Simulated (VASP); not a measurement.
# Ta (Im-3m) in VASP: further runs

Runs on Ta. Level: PBE. Tasks: single point, relaxation of cell and atoms.

All numbers are computed with VASP 6.6.1; they aren't measurements. Logs are shortened: lines on timing, memory, paths and dates and some standing lists are left out, and cuts for length are marked.

## (1) The cell of the first run

Symmetry: Im-3m, No. 229, cubic system. The conventional cell has a = 3.308 Å, b = 3.308 Å, c = 3.308 Å, α = 90.00°, β = 90.00°, γ = 90.00°. Ta (site symmetry m-3m) has 14 Ta at 2.87 to 3.31 Å within 3.8 Å.

## (2) Single point, PBE

Contents of INCAR:

```
SYSTEM = Ta
PREC     = Accurate       ! precision mode
ENCUT    = 500            ! plane-wave cutoff, eV
EDIFF    = 1E-6           ! SCF threshold, eV
ISMEAR   = 0              ! smearing method
SIGMA    = 0.1            ! smearing width, eV
LREAL    = .FALSE.        ! projectors in reciprocal space
LASPH    = .TRUE.         ! aspherical terms in the spheres
NELM     = 120            ! most SCF steps
ALGO     = Normal         ! electronic algorithm
ISIF     = 2              ! what is computed and relaxed
LWAVE    = .FALSE.        ! write WAVECAR
LCHARG   = .FALSE.        ! write CHGCAR
GGA      = PE             ! functional
NBANDS   = 12             ! bands
GGA_COMPAT= .FALSE.
```

Contents of KPOINTS:

```
regular mesh
0
G
  8 8 8
  0 0 0
```

Contents of POSCAR:

```
Ta
1.0
   -1.6541459407      1.6541459407      1.6541459407
    1.6541459407     -1.6541459407      1.6541459407
    1.6541459407      1.6541459407     -1.6541459407
Ta
1
Direct
    0.0000000000      0.0000000000      0.0000000000
```

Potentials or basis: VASP PAW PBE potentials, release 64 (Ta_pv).

Run with:

```console
$ cat potpaw_PBE.64/Ta_pv/POTCAR > POTCAR
$ mpirun -np 1 vasp_std > vasp.out
```

OUTCAR:

```text
SYSTEM = Ta
   PREC = Accurate
   ENCUT = 500
   EDIFF = 1E-6
   ISMEAR = 0
   LREAL = .FALSE.
   LASPH = .TRUE.
   NELM = 120
   ISIF = 2
   GGA = PE

 ion  position               nearest neighbor table
   1  0.000  0.000  0.000-

  LATTYP: Found a body centered cubic cell.
 ALAT       =     3.3082918814

  Lattice vectors:

 A1 = (  -1.6541459407,   1.6541459407,   1.6541459407)
 A2 = (   1.6541459407,  -1.6541459407,   1.6541459407)
 A3 = (   1.6541459407,   1.6541459407,  -1.6541459407)

Analysis of symmetry for initial positions (statically):
=====================================================================
 Subroutine PRICEL returns:
 Original cell was already a primitive cell.

 Routine SETGRP: Setting up the symmetry group for a
 body centered cubic supercell.

 Subroutine GETGRP returns: Found 48 space group operations
 (whereof 48 operations were pure point group operations)
 out of a pool of 48 trial point group operations.

The static configuration has the point symmetry O_h .

Analysis of symmetry for dynamics (positions and initial velocities):
=====================================================================
 Subroutine PRICEL returns:
 Original cell was already a primitive cell.

 Routine SETGRP: Setting up the symmetry group for a
 body centered cubic supercell.

 Subroutine GETGRP returns: Found 48 space group operations
 (whereof 48 operations were pure point group operations)
 out of a pool of 48 trial point group operations.

The dynamic configuration has the point symmetry O_h .

 Subroutine INISYM returns: Found 48 space group operations
 (whereof 48 operations are pure point group operations),
 and found     1 'primitive' translations

----------------------------------------------------------------------------------------

                                     Primitive cell

  volume of cell :      18.1043

  direct lattice vectors                    reciprocal lattice vectors
    -1.654145941  1.654145941  1.654145941     0.000000000  0.302270790  0.302270790
     1.654145941 -1.654145941  1.654145941     0.302270790  0.000000000  0.302270790
     1.654145941  1.654145941 -1.654145941     0.302270790  0.302270790  0.000000000

  length of vectors
     2.865064812  2.865064812  2.865064812     0.427475450  0.427475450  0.427475450

  position of ions in fractional coordinates (direct lattice)
     0.000000000  0.000000000  0.000000000

  ion indices of the primitive-cell ions
   primitive index   ion index
                 1           1

----------------------------------------------------------------------------------------

 KPOINTS: regular mesh

Automatic generation of k-mesh.
 Grid dimensions read from file:
 generate k-points for:    8    8    8

 Generating k-lattice:

  Cartesian coordinates                     Fractional coordinates (reciprocal lattice)
     0.000000000  0.037783849  0.037783849     0.125000000  0.000000000  0.000000000
     0.037783849  0.000000000  0.037783849     0.000000000  0.125000000  0.000000000
     0.037783849  0.037783849  0.000000000     0.000000000  0.000000000  0.125000000

  Length of vectors
     0.053434431  0.053434431  0.053434431

  Shift w.r.t. Gamma in fractional coordinates (k-lattice)
     0.000000000  0.000000000  0.000000000

 Subroutine IBZKPT returns following result:
 ===========================================

 Found     29 irreducible k-points:

 Following reciprocal coordinates:
            Coordinates               Weight
  0.000000  0.000000  0.000000      1.000000
  0.125000  0.000000  0.000000     12.000000
  0.250000  0.000000  0.000000     12.000000
  0.375000  0.000000  0.000000     12.000000
  0.500000  0.000000  0.000000      6.000000
  0.125000  0.125000  0.000000     24.000000
[... 16 lines left out ...]
 -0.250000  0.250000  0.250000      6.000000
 -0.375000  0.375000  0.250000     24.000000
 [... further k-points ...]
   k-points           NKPTS =     29   k-points in BZ     NKDIM =     29   number of bands    NBANDS=     12
   number of dos      NEDOS =    301   number of ions     NIONS =      1
   total plane-waves  NPLWV =  13824
   dimension x,y,z NGX =    24 NGY =   24 NGZ =   24
   dimension x,y,z NGXF=    48 NGYF=   48 NGZF=   48
   ions per type =               1
   NGX,Y,Z   is equivalent  to a cutoff of  13.93, 13.93, 13.93 a.u.
   NGXF,Y,Z  is equivalent  to a cutoff of  27.85, 27.85, 27.85 a.u.
 SYSTEM =  Ta
   PREC   = accura    normal or accurate (medium, high low for compatibility)
   ISTART =      0    job   : 0-new  1-cont  2-samecut
   ICHARG =      2    charge: 1-file 2-atom 10-const
   ISPIN  =      1    spin polarized calculation?
   LNONCOLLINEAR =      F non collinear calculations
   LSORBIT =      F    spin-orbit coupling
   LASPH  =      T    aspherical Exc in radial PAW
   ENCUT  =  500.0 eV  36.75 Ry    6.06 a.u.   5.22  5.22  5.22*2*pi/ulx,y,z
   NELM   =    120;   NELMIN=  2; NELMDL= -5     # of ELM steps
   EDIFF  = 0.1E-05   stopping-criterion for ELM
   LREAL  =      F    real-space projection
   EDIFFG = 0.1E-04   stopping-criterion for IOM
   NSW    =      0    number of steps for IOM
   IBRION =     -1    ionic relax: 0-MD 1-quasi-New 2-CG
   NFREE  =      0    steps in history (QN), initial steepest desc. (CG)
   ISIF   =      2    stress and relaxation
   ISYM   =      2    0-nonsym 1-usesym 2-fastsym
   POTIM  = 0.5000    time-step for ionic-motion
   TEBEG  =    0.0;   TEEND  =   0.0 temperature during run
   PSTRESS=    0.0 pullay stress
   NELECT =      11.0000    total number of electrons
   NUPDOWN=      -1.0000    fix difference up-down
   EMIN   =  10.00;   EMAX   =-10.00  energy-range for DOS
   EFERMI =   0.00;   METHOD = LEGACY
   ISMEAR =     0;   SIGMA  =   0.10  broadening in eV -4-tet -1-fermi 0-gaus
   EFERMI_NEDOS =   21; number of points for ismear=-14 and -15
   IALGO  =     38    algorithm
   IMIX   =      4    mixing-type and parameters
     AMIX     =   0.40;   BMIX     =  1.00
     AMIX_MAG =   1.60;   BMIX_MAG =  1.00
  volume/ion in A,a.u.               =      18.10       122.17
  Fermi-wavevector in a.u.,A,eV,Ry     =   1.386581  2.620258 26.158654  1.922607
  Thomas-Fermi vector in A             =   2.510883
   LORBIT       =      0    0 simple, 1 ext, 2 COOP (PROOUT), +10 PAW based schemes
   GGA     = PE    functional components
   LHFCALC =     F    Hartree Fock is set to
   AEXX    =    0.0000 exact exchange contribution
   IVDW    =     0    specifies the selected vdW correction
   LEPSILON=     F    determine dielectric tensor
   LRPA    =     F    only Hartree local field effects (RPA)
 non-spin polarized calculation
 Gauss-broadening in eV      SIGMA  =   0.10
  energy-cutoff  :      500.00
  volume of cell :       18.10
 maximum number of plane-waves:       471
 NGX is ok and might be reduce to    24
   NGX = 11   NGY = 11   NGZ = 11

 number of electron      11.0000002 magnetization

 Free energy of the ion-electron system (eV)
  ---------------------------------------------------
  ext. energy  EPLUGINS =         0.00000000
  ---------------------------------------------------
  free energy    TOTEN  =       -11.83623517 eV

  energy without entropy =      -11.83233815  energy(sigma->0) =      -11.83428666

 E-fermi :   5.4672     XC(G=0): -12.5864

 val. band max:        5.3701686052   @ k =   0.2500   0.0000   0.0000
 cond. band min:       5.5168626756   @ k =  -0.2500   0.2500   0.1250
 fundamental gap:      0.1466940704
 Fermi energy:         5.4671538606

 k-point     1 :       0.0000    0.0000    0.0000
  band No.  band energies     occupation
      1     -27.6160      2.00000
      2     -27.6160      2.00000
      3     -27.6160      2.00000
      4      -2.4528      2.00000
      5       6.1956      0.00000
      6       6.1956      0.00000
      7       6.1956      0.00000
      8       9.4483      0.00000
      9       9.4483      0.00000
     10      20.1679      0.00000
     11      20.4282      0.00000
     12      20.4282      0.00000

 k-point     2 :       0.1250    0.0000    0.0000
  band No.  band energies     occupation
      1     -27.7983      2.00000
      2     -27.6724      2.00000
      3     -27.6170      2.00000
      4      -1.7802      2.00000
      5       5.7765      0.00001
      6       6.0155      0.00000
      7       6.8694      0.00000
      8       8.9174      0.00000
      9       9.4613      0.00000
     10      20.1674      0.00000
     11      20.9538      0.00000
     12      21.6109      0.00000

 k-point     3 :       0.2500    0.0000    0.0000
  band No.  band energies     occupation
      1     -28.2186      2.00000
      2     -27.8063      2.00000
      3     -27.6194      2.00000
      4      -0.1680      2.00000
      5       4.9151      2.00000
      6       5.3702      1.82981
      7       8.7796      0.00000
      8       8.8664      0.00000
      9       9.6333      0.00000
     10      20.1632      0.00000
     11      20.5907      0.00000
     12      22.1367      0.00000
[... 286 lines left out ...]
 k-point    23 :      -0.2500    0.2500    0.2500
  band No.  band energies     occupation
      1     -28.2411      2.00000
      2     -28.0122      2.00000
      3     -28.0122      2.00000
      4       1.7346      2.00000
      5       4.5299      2.00000
      6       6.7123      0.00000
      7       6.7123      0.00000
      8       8.6490      0.00000
      9      10.4613      0.00000
     10      20.0122      0.00000
     11      20.2158      0.00000
     12      24.7582      0.00000

 k-point    24 :      -0.3750    0.3750    0.2500
  band No.  band energies     occupation
      1     -28.4795      2.00000
      2     -28.1532      2.00000
      3     -28.0471      2.00000
      4       2.6329      2.00000
      5       3.4898      2.00000
      6       6.7230      0.00000
      7       7.4041      0.00000
      8      10.8615      0.00000
      9      10.9486      0.00000
     10      19.3731      0.00000
     11      20.1811      0.00000
     12      21.6672      0.00000

 [... further k-points ...]

------------------------ aborting loop because EDIFF is reached ----------------------------------------

  FORCE on cell =-STRESS in cart. coord.  units (eV):
  Direction    XX          YY          ZZ          XY          YZ          ZX
  --------------------------------------------------------------------------------------
  -------------------------------------------------------------------------------------
  Total        0.0040418      0.0040418      0.0040418     -0.0000000      0.0000000     -0.0000000
  in kB        0.3576871      0.3576871      0.3576871     -0.0000000      0.0000000     -0.0000000
  external PRESSURE =       0.3576871 kB  Pullay stress =       0.0000000 kB

 VOLUME and BASIS-vectors are now :
 -----------------------------------------------------------------------------
  energy-cutoff  :      500.00
  volume of cell :       18.10
      direct lattice vectors                 reciprocal lattice vectors
    -1.654145941  1.654145941  1.654145941     0.000000000  0.302270790  0.302270790
     1.654145941 -1.654145941  1.654145941     0.302270790  0.000000000  0.302270790
     1.654145941  1.654145941 -1.654145941     0.302270790  0.302270790  0.000000000

 POSITION                                       TOTAL-FORCE (eV/Angst)
 -----------------------------------------------------------------------------------
      0.00000      0.00000      0.00000        -0.000000      0.000000      0.000000
 -----------------------------------------------------------------------------------
    total drift:                                0.000000      0.000000      0.000000

  FREE ENERGIE OF THE ION-ELECTRON SYSTEM (eV)
  ---------------------------------------------------
  free  energy   TOTEN  =       -11.8362351735 eV

  energy  without entropy=      -11.8323381507  energy(sigma->0) =      -11.83428666
```

Wall time 8.8 s (1 thread of Intel Xeon 8259CL, shared host); peak memory 0.14 GiB.

What came out:

- Free energy: -11.8362 eV
- Pressure: 0.0 GPa

Caveat: spin-orbit coupling is left out, which moves the levels of the heavy elements.

## (3) Single point, PBE

This run uses another cell than the first one, of 19.39 Å³/atom, 1.071 times its volume.

Contents of INCAR:

```
SYSTEM = Ta
  ALGO = Normal
  EDIFF = 1E-6
  ENCUT = 500
  GGA = PE
  GGA_COMPAT = .FALSE.
  ISIF = 2
  ISMEAR = 0
  LASPH = .TRUE.
  LCHARG = .FALSE.
  LREAL = .FALSE.
  LWAVE = .FALSE.
  NBANDS = 12
  NELM = 120
  PREC = Accurate
  SIGMA = 0.1
```

Contents of KPOINTS:

```
k-points
0
G
  8 8 8
  0 0 0
```

Contents of POSCAR:

```
Ta
1.0
   -1.6923302197      1.6923302197      1.6923302197
    1.6923302197     -1.6923302197      1.6923302197
    1.6923302197      1.6923302197     -1.6923302197
Ta
1
Direct
    0.0000000000      0.0000000000      0.0000000000
```

Potentials or basis: VASP PAW PBE potentials, release 64 (Ta_pv).

Run with:

```console
$ cat potpaw_PBE.64/Ta_pv/POTCAR > POTCAR
$ mpirun -np 1 vasp_std > vasp.out
```

Run time: 11 s. Hardware: 1 thread of Intel Xeon 8259CL, shared host; peak memory 0.14 GiB.

Results (log left out):

| Quantity | Value |
| --- | --- |
| Free energy | -11.7861 eV |
| Pressure | -11.9 GPa |

Levels at points of the mesh, in eV from the Fermi level:
```
           k point  band 2  band 3  band 4  band 5  band 6  band 7  band 8  band 9
(0.00, 0.00, 0.00)  -33.37  -33.37   -7.68    0.70    0.70    0.70    3.71    3.71
(0.50, 0.00, 0.00)  -33.67  -33.38   -4.11   -1.38    1.24    3.55    4.50    7.08
(0.50, 0.50, 0.50)  -34.02  -34.02   -3.43   -3.43    6.23    6.23    6.23    7.97
```

Caveat: spin-orbit coupling is left out, which moves the levels of the heavy elements.

(Continued in part 2 of 2.)
